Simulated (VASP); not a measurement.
Crystal: Al2Cl.

```xyz
12
Lattice="5.4611 0.1705 -0.2353 0.2506 7.3329 -0.3272 0.4555 0.7057 7.3192" Properties=species:S:1:pos:R:3 pbc="T T T"
Al    4.3204    7.3106    0.6340
Al    4.3090    7.4220    3.4931
Al    2.5706    1.7137    2.3987
Al    4.7589    1.9334    5.7702
Al    1.2289    0.2900    0.5370
Al    1.8010    1.5317    4.9592
Al    2.2415    6.1236    2.3812
Al    3.5212    6.9417    5.9395
Cl    5.4988    2.6568   -0.0116
Cl    0.4981    5.4418    3.7018
Cl    2.8424    3.9441    1.7434
Cl    3.1842    3.5921    5.3340
```

| Quantity | Value |
| --- | --- |
| Program | VASP 6.6.1 |
| Task | relaxation of cell and atoms |
| Functional | PBE |
| Potentials or basis | VASP PAW PBE potentials, release 64 (Al, Cl) |
| Cutoff | 600 eV |
| k mesh | 4 × 4 × 4 |
| Occupations | gaussian, width 0.1 eV |
| Spin | no spin polarisation |

At the start: pressure 0.0 GPa; volume 24.56 Å³/atom.

Q: Where does the relaxation end?

A: Over 24 steps the energy falls by 8.7 meV/atom and the volume is 24.85 Å³/atom (+1.2 %); space group P1 (No. 1, to 0.1 Å) before and after.

Step by step:
```csv
step,energy change (eV),largest force (eV/Å),pressure (GPa),volume (Å³)
1,0.0000,0.1991,0.00,294.77
2,-0.0115,0.1588,0.03,294.80
3,-0.0238,0.1722,0.14,294.84
4,-0.0332,0.1411,0.04,295.91
5,-0.0416,0.1741,-0.16,298.21
6,-0.0498,0.1079,0.03,297.39
7,-0.0528,0.1770,0.23,296.55
8,-0.0596,0.1685,0.09,297.53
9,-0.0651,0.1555,-0.18,299.56
10,-0.0723,0.1062,-0.10,299.26
11,-0.0771,0.0946,0.04,298.77
12,-0.0817,0.0777,0.00,299.02
13,-0.0854,0.0800,-0.07,299.52
14,-0.0894,0.0628,0.03,298.80
15,-0.0907,0.1108,0.14,298.09
16,-0.0937,0.0848,0.00,298.80
17,-0.0946,0.0700,-0.12,299.45
18,-0.0970,0.0526,-0.02,298.74
19,-0.0973,0.0690,0.04,298.30
20,-0.0992,0.0549,0.02,298.38
21,-0.0998,0.0578,-0.01,298.46
22,-0.1018,0.0433,-0.01,298.41
23,-0.1029,0.0482,-0.01,298.34
24,-0.1041,0.0313,0.02,298.20
```

Final structure:
```
CELL_PARAMETERS angstrom
5.42970 0.29186 -0.21790
0.41708 7.39748 -0.14848
0.48719 0.90656 7.41137
ATOMIC_POSITIONS crystal
Al 0.75920 0.97357 0.16709
Al 0.66494 0.90719 0.55047
Al 0.43534 0.18524 0.35240
Al 0.81024 0.15739 0.80583
Al 0.24014 0.05389 0.07352
Al 0.27832 0.14015 0.69249
Al 0.31079 0.80316 0.35042
Al 0.56441 0.85499 0.89375
Cl 0.97451 0.32833 0.04706
Cl 0.01492 0.68929 0.55055
Cl 0.44579 0.50744 0.26878
Cl 0.50141 0.39936 0.74763
```

The PBE cell relaxation behind this (12 atoms in its input) needed 2.7 h of wall time on one MPI rank of virtual AMD Turin. The command was `mpirun -np 1 vasp_std > vasp.out`. The host was shared with other jobs, which can slow a run.
